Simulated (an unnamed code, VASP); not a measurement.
Co in VASP and in the unnamed code

Contents of INCAR:

```
SYSTEM = Co
PREC = Accurate
ENCUT = 690
EDIFF = 1E-6
ISMEAR = -1
SIGMA = 0.1
LREAL = .FALSE.
LASPH = .TRUE.
NELM = 120
ALGO = Normal
ISIF = 2
LWAVE = .FALSE.
LCHARG = .TRUE.
GGA = CA
LELF = .TRUE.
LVHAR = .TRUE.
NBANDS = 14
GGA_COMPAT = .FALSE.
```

The input KPOINTS:

```
regular mesh
0
G
  16 16 16
  0 0 0
```

File POSCAR:

```
Co
1.0
    2.1637880210      0.0000000000      0.0000000000
    0.0000000000      2.1637880210      0.0000000000
    0.0000000000      0.0000000000      2.1637880210
Co
1
Direct
    0.0000000000      0.0000000000      0.0000000000
```

Input for the unnamed code:

```yaml
crystal:
  lattice:
    - [2.163788021, 0.0, 0.0]
    - [0.0, 2.163788021, 0.0]
    - [0.0, 0.0, 2.163788021]
  atoms:
    - { symbol: Co, position: [0.0, 0.0, 0.0] }
hamiltonian:
  xc: lda
  pseudopotentials:
    kind: paw
    paw:
      Co: "pseudopotentials/Co.paw"
basis:
  ecutwfc: 420
  fft_grid_basis: typed
kpoints:
  mp_grid: { grid: [16, 16, 16], shift: [0, 0, 0] }
magnetization:
  spin_polarized: false
scf:
  occupations: { method: fermi_dirac, width: 0.1 }
  lower_state_search: "off"
output:
  stress: true
```

Alike in both runs: task single point; functional LDA; k mesh 16 × 16 × 16; occupations fermi-dirac, width 0.1 eV; no spin polarisation.

|  | VASP | unnamed code |
| --- | --- | --- |
| version | VASP 6.6.1 | unnamed code |
| potentials or method | VASP PAW LDA potentials, release 64 (Co_sv) | plane waves (420 eV) with PAW, scalar-relativistic |
| plane-wave cutoff (eV) | 690 | 420 |
| valence electrons in the cell | 17 | 17 |

```tsv
	VASP	unnamed code	unnamed code less VASP
pressure (GPa)	22.2	23.3	+1.11
```

The unnamed code warns that its potentials were made for another functional, while VASP's fit it. LDA's correlation is that of Perdew and Zunger in VASP and of Perdew and Wang (1992) in the unnamed code.

Cost of the runs:

|  | VASP | unnamed code |
| --- | --- | --- |
| wall time | not given | 0.91 s |
| run on | 1 core | 2 threads |
| processor | Intel Xeon Platinum 8375C (Ice Lake) | Arm Neoverse V1 |
| launch command | `mpirun -np 1 vasp_std > vasp.out` | not recorded |

Each time is that of a single run on a host shared with other jobs, which can slow it. A time includes anything else that the run computed. The unnamed code was a development build. These times show the scale of the cost.
